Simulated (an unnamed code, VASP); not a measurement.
## Pt in VASP and in the unnamed code

```
Pt
1.0
     3.06915    0.00000    0.00000
    -1.53458    2.65796    0.00000
     0.00000    0.00000    8.35908
Pt
4
Direct
  0.00000 0.00000 0.25000
  0.00000 0.00000 0.75000
  0.33333 0.66667 0.75000
  0.66667 0.33333 0.25000
```

Alike in both runs: task relaxation of cell and atoms; functional PBEsol; k mesh 6 × 6 × 2; occupations gaussian, width 0.1 eV; no spin polarisation.

|  | VASP | unnamed code |
| --- | --- | --- |
| version | VASP 6.6.1 | unnamed code |
| potentials or method | VASP PAW PBE potentials, release 64 (Pt) | scalar-relativistic, plane waves, PAW |
| plane-wave cutoff (eV) | 600 | 420 |
| valence electrons in the cell | 40 | 72 |

|  | VASP | unnamed code | unnamed code less VASP |
| --- | --- | --- | --- |
| gap on the k mesh at the Fermi level, each at its own relaxed structure (eV) | none | none | - |
| relaxed volume (Å³/atom) | 19.64 | 19.72 | +0.079 |
| relaxed length of the cell vector where the two differ most in proportion (Å) | 4.918 | 4.925 | +0.0068 |

VASP's potentials were made for PBE, not for PBEsol. A gap of «none» marks a metal or a gap that the smearing closes. VASP's potentials hold 40 valence electrons a cell and the unnamed code's 72, so a difference there can come from the potentials and not from the codes.

The k mesh is coarse, so the values compare programs but aren't converged. Spin-orbit coupling is off throughout. Noted on VASP's run: the volume moved by over 15 %.
